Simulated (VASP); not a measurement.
# TiSi (Amm2) in VASP: relaxation of cell and atoms with PBEsol

Aim: the relaxation of cell and atoms of TiSi with PBEsol.

Everything below comes from runs of VASP 6.6.1. Logs are shortened: lines on timing, memory, paths and dates and some standing lists are left out, and cuts for length are marked.

**1. The cell of the first run**

Symmetry: Amm2, No. 38, orthorhombic system. Conventional cell: a = 3.799 Å, b = 3.613 Å, c = 4.279 Å, α = 90.00°, β = 90.00°, γ = 90.00°. Ti (site symmetry mm2) has 8 Si at 2.62 to 2.90 Å and 8 Ti at 2.80 to 3.80 Å within 3.8 Å. Within 3.8 Å of Si (site symmetry mm2) lie 8 Ti at 2.62 to 2.90 Å and 8 Si at 2.80 to 3.80 Å.

**2. Relaxation of cell and atoms, PBEsol**

Input file INCAR:

```
SYSTEM = TiSi
ALGO = Normal
EDIFF = 1E-7
EDIFFG = -0.02
ENCUT = 500
GGA = PS
GGA_COMPAT = .False.
IBRION = 2
ISIF = 3
ISMEAR = -1
LASPH = .True.
LCHARG = .False.
LREAL = .False.
LWAVE = .False.
NELM = 120
NELMIN = 4
NSW = 80
PREC = Accurate
SIGMA = 0.1
```

Input file KPOINTS:

```
k-points
0
Gamma
  7 9 9
  0 0 0
```

Input file POSCAR:

```
TiSi
1.0
    3.7989490000      0.0000000000      0.0000000000
    0.0000000000      1.8066970000      2.1394810000
    0.0000000000     -1.8066970000      2.1394810000
Ti Si
1 1
Direct
    0.0000000000      0.0448360000      0.0448360000
    0.5000000000      0.5566640000      0.5566640000
```

Potentials or basis: VASP PAW PBE potentials, release 64 (Ti_sv, Si).

Command:

```
cat potpaw_PBE.64/Ti_sv/POTCAR potpaw_PBE.64/Si/POTCAR > POTCAR
mpirun -np 1 vasp_std > vasp.out
```

OUTCAR:

```text
SYSTEM = TiSi
   EDIFF = 1E-7
   EDIFFG = -0.02
   ENCUT = 500
   GGA = PS
   IBRION = 2
   ISIF = 3
   ISMEAR = -1
   LASPH = .True.
   LREAL = .False.
   NELM = 120
   NELMIN = 4
   NSW = 80
   PREC = Accurate

 ion  position               nearest neighbor table
   1  0.000  0.045  0.045-   2 2.62   2 2.62   2 2.62   2 2.62   2 2.82   2 2.82   2 2.90   2 2.90

   2  0.500  0.557  0.557-   1 2.62   1 2.62   1 2.62   1 2.62   1 2.82   1 2.82   1 2.90   1 2.90

  LATTYP: Found a base centered orthorhombic cell.
 ALAT       =     3.6133940000
 B/A-ratio  =     1.1841946934
 C/A-ratio  =     1.0513519976

  Lattice vectors:

 A1 = (   0.0000000000,   1.8066970000,  -2.1394810000)
 A2 = (   0.0000000000,   1.8066970000,   2.1394810000)
 A3 = (   3.7989490000,   0.0000000000,   0.0000000000)

Analysis of symmetry for initial positions (statically):
=====================================================================
 Subroutine PRICEL returns:
 Original cell was already a primitive cell.

 Routine SETGRP: Setting up the symmetry group for a
 base centered orthorhombic supercell.

 Subroutine GETGRP returns: Found  4 space group operations
 (whereof  4 operations were pure point group operations)
 out of a pool of  8 trial point group operations.

The static configuration has the point symmetry C_2v.

Analysis of symmetry for dynamics (positions and initial velocities):
=====================================================================
 Subroutine PRICEL returns:
 Original cell was already a primitive cell.

 Routine SETGRP: Setting up the symmetry group for a
 base centered orthorhombic supercell.

 Subroutine GETGRP returns: Found  4 space group operations
 (whereof  4 operations were pure point group operations)
 out of a pool of  8 trial point group operations.

The dynamic configuration has the point symmetry C_2v.

 Subroutine INISYM returns: Found  4 space group operations
 (whereof  4 operations are pure point group operations),
 and found     1 'primitive' translations

----------------------------------------------------------------------------------------

                                     Primitive cell

  volume of cell :      29.3689

  direct lattice vectors                    reciprocal lattice vectors
     3.798949000  0.000000000  0.000000000     0.263230699  0.000000000  0.000000000
     0.000000000  1.806697000  2.139481000     0.000000000  0.276748121  0.233701538
     0.000000000 -1.806697000  2.139481000     0.000000000 -0.276748121  0.233701538

  length of vectors
     3.798949000  2.800273736  2.800273736     0.263230699  0.362223593  0.362223593

  position of ions in fractional coordinates (direct lattice)
     0.000000000  0.044836000  0.044836000
     0.500000000  0.556664000  0.556664000

  ion indices of the primitive-cell ions
   primitive index   ion index
                 1           1
                 2           2

----------------------------------------------------------------------------------------

 KPOINTS: k-points

Automatic generation of k-mesh.
 Grid dimensions read from file:
 generate k-points for:    7    9    9

 Generating k-lattice:

  Cartesian coordinates                     Fractional coordinates (reciprocal lattice)
     0.037604386  0.000000000  0.000000000     0.142857143  0.000000000  0.000000000
     0.000000000  0.030749791  0.025966838     0.000000000  0.111111111  0.000000000
     0.000000000 -0.030749791  0.025966838     0.000000000  0.000000000  0.111111111

  Length of vectors
     0.037604386  0.040247066  0.040247066

  Shift w.r.t. Gamma in fractional coordinates (k-lattice)
     0.000000000  0.000000000  0.000000000

 Subroutine IBZKPT returns following result:
 ===========================================

 Found    100 irreducible k-points:

 Following reciprocal coordinates:
            Coordinates               Weight
  0.000000  0.000000  0.000000      1.000000
  0.142857  0.000000  0.000000      2.000000
  0.285714  0.000000  0.000000      2.000000
  0.428571  0.000000  0.000000      2.000000
  0.000000  0.111111  0.000000      4.000000
  0.142857  0.111111  0.000000      8.000000
[... 16 lines left out ...]
  0.285714  0.111111  0.111111      4.000000
  0.428571  0.111111  0.111111      4.000000
 [... further k-points ...]
   k-points           NKPTS =    100   k-points in BZ     NKDIM =    100   number of bands    NBANDS=     12
   number of dos      NEDOS =    301   number of ions     NIONS =      2
   total plane-waves  NPLWV =  11200
   dimension x,y,z NGX =    28 NGY =   20 NGZ =   20
   dimension x,y,z NGXF=    56 NGYF=   40 NGZF=   40
   ions per type =               1   1
   NGX,Y,Z   is equivalent  to a cutoff of  12.25, 11.87, 11.87 a.u.
   NGXF,Y,Z  is equivalent  to a cutoff of  24.51, 23.75, 23.75 a.u.
 SYSTEM =  TiSi
   PREC   = accura    normal or accurate (medium, high low for compatibility)
   ISTART =      0    job   : 0-new  1-cont  2-samecut
   ICHARG =      2    charge: 1-file 2-atom 10-const
   ISPIN  =      1    spin polarized calculation?
   LNONCOLLINEAR =      F non collinear calculations
   LSORBIT =      F    spin-orbit coupling
   LASPH  =      T    aspherical Exc in radial PAW
   ENCUT  =  500.0 eV  36.75 Ry    6.06 a.u.   6.93  5.11  5.11*2*pi/ulx,y,z
   NELM   =    120;   NELMIN=  4; NELMDL= -5     # of ELM steps
   EDIFF  = 0.1E-06   stopping-criterion for ELM
   LREAL  =      F    real-space projection
   EDIFFG = -.2E-01   stopping-criterion for IOM
   NSW    =     80    number of steps for IOM
   IBRION =      2    ionic relax: 0-MD 1-quasi-New 2-CG
   NFREE  =      1    steps in history (QN), initial steepest desc. (CG)
   ISIF   =      3    stress and relaxation
   ISYM   =      2    0-nonsym 1-usesym 2-fastsym
   POTIM  = 0.5000    time-step for ionic-motion
   TEBEG  =    0.0;   TEEND  =   0.0 temperature during run
   PSTRESS=    0.0 pullay stress
   NELECT =      16.0000    total number of electrons
   NUPDOWN=      -1.0000    fix difference up-down
   EMIN   =  10.00;   EMAX   =-10.00  energy-range for DOS
   EFERMI =   0.00;   METHOD = LEGACY
   ISMEAR =    -1;   SIGMA  =   0.10  broadening in eV -4-tet -1-fermi 0-gaus
   EFERMI_NEDOS =   21; number of points for ismear=-14 and -15
   IALGO  =     38    algorithm
   IMIX   =      4    mixing-type and parameters
     AMIX     =   0.40;   BMIX     =  1.00
     AMIX_MAG =   1.60;   BMIX_MAG =  1.00
  volume/ion in A,a.u.               =      14.68        99.10
  Fermi-wavevector in a.u.,A,eV,Ry     =   1.337065  2.526686 24.323706  1.787742
  Thomas-Fermi vector in A             =   2.465642
   LORBIT       =      0    0 simple, 1 ext, 2 COOP (PROOUT), +10 PAW based schemes
   GGA     = PS    functional components
   LHFCALC =     F    Hartree Fock is set to
   AEXX    =    0.0000 exact exchange contribution
   IVDW    =     0    specifies the selected vdW correction
   LEPSILON=     F    determine dielectric tensor
   LRPA    =     F    only Hartree local field effects (RPA)
 conjugate gradient relaxation of ions
 non-spin polarized calculation
  energy-cutoff  :      500.00
  volume of cell :       29.37
 maximum number of plane-waves:       762
 NGX is ok and might be reduce to    28
   NGX = 13   NGY = 11   NGZ = 11

--------------------------------------- Ionic step        1  -------------------------------------------

 number of electron      16.0000004 magnetization

 Free energy of the ion-electron system (eV)
  ---------------------------------------------------
  ext. energy  EPLUGINS =         0.00000000
  ---------------------------------------------------
  free energy    TOTEN  =       -15.32702156 eV

  energy without entropy =      -15.28428422  energy(sigma->0) =      -15.30565289

 E-fermi :   9.9190     XC(G=0): -11.8175

 val. band max:        9.9164324410   @ k =   0.4286   0.1111   0.1111
 cond. band min:       9.9424729228   @ k =   0.2857   0.3333   0.2222
 fundamental gap:      0.0260404818
 Fermi energy:         9.9189918666

 k-point     1 :       0.0000    0.0000    0.0000
  band No.  band energies     occupation
      1     -46.5085      2.00000
      2     -23.0196      2.00000
      3     -22.6129      2.00000
      4     -22.4991      2.00000
      5      -1.6947      2.00000
      6       7.5753      2.00000
      7       8.3693      2.00000
      8       8.8929      1.99993
      9      11.5860      0.00000
     10      12.2995      0.00000
     11      12.7653      0.00000
     12      15.1011      0.00000
[... 331 lines left out ...]
 k-point    24 :       0.4286    0.1111    0.1111
  band No.  band energies     occupation
      1     -46.4915      2.00000
      2     -23.0439      2.00000
      3     -22.6538      2.00000
      4     -22.5661      2.00000
      5      -0.1129      2.00000
      6       4.1116      2.00000
      7       9.4744      1.97682
      8       9.9164      1.01280
      9      10.6169      0.00186
     10      11.6480      0.00000
     11      12.1981      0.00000
     12      16.1737      0.00000

 [... further k-points ...]
[... 5 lines left out ...]
  --------------------------------------------------------------------------------------
  -------------------------------------------------------------------------------------
  Total       -0.6833523     -0.7651268     -0.9273797      0.0000000      0.0000000      0.0000000
  in kB      -37.2793219    -41.7404175    -50.5918931      0.0000000      0.0000000      0.0000000
  external PRESSURE =     -43.2038775 kB  Pullay stress =       0.0000000 kB
[... 89 lines left out ...]
  FREE ENERGIE OF THE ION-ELECTRON SYSTEM (eV)
  ---------------------------------------------------
  free  energy   TOTEN  =       -15.3405781476 eV

  energy  without entropy=      -15.2997033735  energy(sigma->0) =      -15.32014076

[... ionic steps 4 to 9 ...]

--------------------------------------- Ionic step       10  -------------------------------------------

 number of electron      16.0000011 magnetization

------------------------ aborting loop because EDIFF is reached ----------------------------------------
[... 67 lines left out ...]
--------------------------------------- Ionic step       12  -------------------------------------------

 number of electron      16.0000011 magnetization

 Free energy of the ion-electron system (eV)
  ---------------------------------------------------
  ext. energy  EPLUGINS =         0.00000000
  ---------------------------------------------------
  free energy    TOTEN  =       -15.34528188 eV

  energy without entropy =      -15.30499273  energy(sigma->0) =      -15.32513730

 E-fermi :  10.4472     XC(G=0): -11.9918

 val. band max:       10.4256895586   @ k =   0.2857   0.3333   0.2222
 cond. band min:      10.4588062534   @ k =   0.2857  -0.4444   0.2222
 fundamental gap:      0.0331166948
 Fermi energy:        10.4472304820

 k-point     1 :       0.0000    0.0000    0.0000
  band No.  band energies     occupation
      1     -45.9453      2.00000
      2     -22.4681      2.00000
      3     -22.0014      2.00000
      4     -21.8833      2.00000
      5      -1.4954      2.00000
      6       7.9017      2.00000
      7       8.6484      2.00000
      8       9.2394      1.99999
      9      12.2354      0.00000
     10      12.8726      0.00000
     11      13.5784      0.00000
     12      15.9704      0.00000
[... 331 lines left out ...]
 k-point    24 :       0.4286    0.1111    0.1111
  band No.  band energies     occupation
      1     -45.9242      2.00000
      2     -22.4919      2.00000
      3     -22.0535      2.00000
      4     -21.9631      2.00000
      5       0.1074      2.00000
      6       4.4672      2.00000
      7       9.8538      1.99472
      8      10.4956      0.76270
      9      11.0092      0.00723
     10      12.1474      0.00000
     11      12.9314      0.00000
     12      16.6631      0.00000

 [... further k-points ...]
[... 5 lines left out ...]
  --------------------------------------------------------------------------------------
  -------------------------------------------------------------------------------------
  Total        0.0376389     -0.0318637      0.0112311      0.0000000      0.0000000      0.0000000
  in kB        2.1321152     -1.8049718      0.6362027      0.0000000      0.0000000      0.0000000
  external PRESSURE =       0.3211154 kB  Pullay stress =       0.0000000 kB
[... 17 lines left out ...]
  FREE ENERGIE OF THE ION-ELECTRON SYSTEM (eV)
  ---------------------------------------------------
  free  energy   TOTEN  =       -15.3452818786 eV

  energy  without entropy=      -15.3049927278  energy(sigma->0) =      -15.32513730

 reached required accuracy - stopping structural energy minimisation
```

Wall time 2.8 min (1 thread of Intel Xeon 8481C, shared host); peak memory 0.16 GiB.

What came out:

- Free energy: -15.3453 eV
- Relaxed volume: 14.14 Å³/atom
- Relaxed cell: a = 3.796 Å, b = 2.743 Å, c = 2.743 Å, α = 82.01°, β = 90.00°, γ = 90.00°
- Space group after relaxing (to 0.1 Å): Cmmm (No. 65)
- Energy gained by relaxing: 9.1 meV/atom
- Ionic steps: 12
- Pressure after relaxing: 0.0 GPa
- Largest force after relaxing: 0.012 eV/Å
- Band gap on the k mesh: zero (bands 8 and 9 overlap by 1.40 eV)

Forces on the atoms (eV/Å):
```
Ti   0.000  0.000  0.012
Si   0.000  0.000 -0.012
```

Stress tensor (GPa, compression positive):
```
 0.21  0.00  0.00
 0.00 -0.18  0.00
 0.00  0.00  0.06
```

The path:
| step | energy change (eV) | largest force (eV/Å) | pressure (GPa) | volume (Å³) |
| --- | --- | --- | --- | --- |
| 1 | 0.0000 | 0.0350 | -4.32 | 29.37 |
| 2 | -0.0058 | 0.0540 | 3.90 | 27.72 |
| 3 | -0.0136 | 0.0456 | 0.16 | 28.41 |
| 4 | -0.0159 | 0.0437 | 0.11 | 28.36 |
| 5 | -0.0175 | 0.0410 | 0.10 | 28.29 |
| 6 | -0.0176 | 0.0402 | 0.11 | 28.27 |
| 7 | -0.0178 | 0.0344 | -0.14 | 28.32 |
| 8 | -0.0179 | 0.0270 | -0.44 | 28.37 |
| 9 | -0.0180 | 0.0241 | -0.33 | 28.35 |
| 10 | -0.0182 | 0.0150 | -0.02 | 28.30 |
| 11 | -0.0182 | 0.0133 | 0.04 | 28.28 |
| 12 | -0.0183 | 0.0116 | 0.03 | 28.28 |

Final structure:
```
Ti Si
1.0
     3.79622    0.00000    0.00000
     0.00000    1.79965    2.06999
     0.00000   -1.79965    2.06999
Ti Si
1 1
Cartesian
  0.0000 0.0000 0.2053
  1.8981 0.0000 2.2849
```

Caveat: the PAW data sets were made with another functional, which shifts forces and pressure a little.

The gap in the log of VASP goes by the Fermi energy; the results here count the filled bands.